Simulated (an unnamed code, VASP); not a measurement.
BiS in VASP and in the unnamed code

The input POSCAR:

```
BiS
1.0
    2.1092708700      1.2177881000      3.5004874800
   -2.1092708700      1.2177881000      3.5004874800
    0.0000000000     -2.4355762100      3.5004874800
Bi S
1 1
Direct
    0.0000000000      0.0000000000      0.0000000000
    0.5000000000      0.5000000000      0.5000000000
```

INCAR.step1

```
PREC = Accurate
ENCUT = 520
EDIFF = 1E-5
ISMEAR = -1
SIGMA = 0.05
LREAL = False
LASPH = True
NELM = 100
ALGO = Normal
ISIF = 2
LWAVE = True
LCHARG = False
GGA = PE
NBANDS = 18
```

INCAR.step2

```
PREC = Accurate
ENCUT = 520
EDIFF = 1E-6
ISMEAR = -1
SIGMA = 0.05
LREAL = False
LASPH = True
NELM = 100
ALGO = Normal
ISIF = 2
LWAVE = False
LCHARG = False
GGA = PE
LHFCALC = True
AEXX = 0.25
HFSCREEN = 0.3
PRECFOCK = Normal
ISTART = 1
NBANDS = 18
```

The input KPOINTS:

```
regular mesh
0
Gamma
  4 4 4
```

File input:

```
crystal:
  lattice:
    - [2.10927087, 1.2177881, 3.50048748]
    - [-2.10927087, 1.2177881, 3.50048748]
    - [0.0, -2.43557621, 3.50048748]
  atoms:
    - { symbol: Bi, position: [0.0, 0.0, 0.0] }
    - { symbol: S, position: [0.5, 0.5, 0.5] }
hamiltonian:
  xc: { exchange: pbe, correlation: pbe, exx: { coeff: 0.25, omega: 0.3 } }
  pseudopotentials: { kind: paw }
kpoints:
  mp_grid: { grid: [4, 4, 4] }
  band_path:
    path:
      - [[0.0, 0.0, 0.0], [0.5, 0.0, 0.0], [0.5, 0.2473521004, -0.2473521004]]
      - [[0.7526478996, 0.5, 0.2473521004], [0.5, 0.5, 0.5], [0.0, 0.0, 0.0], [0.3736760502, 0.0, -0.3736760502]]
      - [[0.6263239498, 0.3736760502, 0.0], [0.5, 0.5, 0.0], [0.6263239498, 0.6263239498, 0.2473521004], [0.5, 0.5, 0.5]]
      - [[0.5, 0.0, 0.0], [0.7526478996, 0.3736760502, 0.3736760502]]
    npoints: 4
scf:
  occupations: { method: fermi_dirac, width: 0.05 }
  n_extra_bands: 6
output:
  forces: true
  stress: true
  eigenvalues: true
  fatbands: false
  write_density: true
  write_potential: true
  elf: true
  volumetric_format: npy
```

Alike in both runs: functional PBE-based screened hybrid with a share of 0.25 of exact exchange and HFSCREEN = 0.3; k mesh 4 × 4 × 4; occupations fermi-dirac, width 0.05 eV; no spin polarisation.

|  | VASP | unnamed code |
| --- | --- | --- |
| version | VASP 6.6.1 | unnamed code |
| potentials or method | VASP PAW PBE potentials, release 64 (Bi_d, S) | unnamed-code PAW |
| plane-wave cutoff (eV) | 520 | 420 |
| valence electrons in the cell | 21 | 21 |
| task | single point | band structure |

|  | VASP | unnamed code | unnamed code less VASP |
| --- | --- | --- | --- |
| gap on the k mesh at the Fermi level (eV) | none | none | - |
| pressure (GPa) | -3.3 | -3.1 | +0.23 |
| traceless stress, the component that is largest in VASP (GPa) | -0.08 | -0.07 | +0.002 |

VASP's potentials were made for PBE, not for PBE-based screened hybrid. A gap of «none» marks a metal or a gap that the smearing closes.

The k mesh is coarse, so the values compare programs but aren't converged. Spin-orbit coupling is off throughout.

Time and hardware:

|  | VASP | unnamed code |
| --- | --- | --- |
| wall time | not given | 26 s |
| run on | 1 core | 2 threads |
| processor | Intel Xeon Platinum 8259CL (Skylake/Cascade Lake) | AMD EPYC 7R13 (Zen 3) |
| GPUs | none | 1 NVIDIA H100 GPU |
| launch command | `mpirun -np 1 vasp_std > vasp.out` | not recorded |

Each time is that of a single run on a shared host, so it is rough. A time includes anything else that the run computed. The unnamed code was a development build.
